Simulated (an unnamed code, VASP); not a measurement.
**BP: VASP beside the unnamed code**

File INCAR:

```
PREC = Accurate ; ENCUT = 520
EDIFF = 1E-7 ; ISMEAR = 0
SIGMA = 0.05 ; LREAL = False
LASPH = True ; NELM = 80
ALGO = Normal ; ISIF = 2
LWAVE = False ; LCHARG = False
GGA = PE ; NBANDS = 11
```

Contents of KPOINTS:

```
regular mesh
0
Gamma
  10 10 10
```

Contents of POSCAR:

```
BP
1.0
    0.0141812500      2.2690000000      2.2690000000
    2.2831812500      0.0000000000      2.2831812500
    2.2690000000      2.2690000000      0.0141812500
B P
1 1
Direct
    0.0000000000      0.0000000000      0.0000000000
    0.7500000000      0.7500000000      0.7500000000
```

Input for the unnamed code:

```yaml
crystal:
  lattice:
    - [0.01418125, 2.269, 2.269]
    - [2.28318125, 0.0, 2.28318125]
    - [2.269, 2.269, 0.01418125]
  atoms:
    - { symbol: B, position: [0.0, 0.0, 0.0] }
    - { symbol: P, position: [0.75, 0.75, 0.75] }
basis:
  ecutwfc: 420
kpoints:
  mp_grid: { grid: [10, 10, 10] }
hamiltonian:
  xc: pbe
scf:
  occupations: { method: gaussian, width: 0.05 }
output:
  forces: true
  stress: true
  eigenvalues: true
```

Change from the starting cell: strain +0.0125 x Voigt [0, 0, 0, 0, 1, 0], atoms carried along.

Alike in both runs: task single point; functional PBE; k mesh 10 × 10 × 10; occupations gaussian, width 0.05 eV; no spin polarisation.

|  | VASP | unnamed code |
| --- | --- | --- |
| version | VASP 6.6.1 | unnamed code |
| potentials or method | VASP PAW PBE potentials, release 64 (B, P), cutoff 520 eV | scalar-relativistic, plane waves, PAW |
| valence electrons in the cell | 8 | 8 |

```csv
,VASP,unnamed code,unnamed code less VASP
gap on the k mesh at the Fermi level (eV),1.21,1.22,+0.005
least direct gap on the mesh (eV),3.26,3.26,+0.004
pressure (GPa),0.9,1.2,+0.23
"traceless stress, the component that is largest in VASP (GPa)",-2.58,-2.58,+0.003
rms of the force components (eV/Å),0.053,0.053,+0.0006
```

Atom by atom the forces differ by 0.001 eV/Å (rms over components).

Run times:

- unnamed code: 3.1 s of wall time on 1 thread of an Arm Neoverse V2, started by `dft run input.yaml --threads 1 --pin off --max-ram 2560MiB --backend cpu --events-out ev --progress --plain --runs-dir out`.

Each run was timed once on a shared host, so it is rough. A time includes anything else that the run computed. The unnamed code was a development build. These times show the scale of the cost.
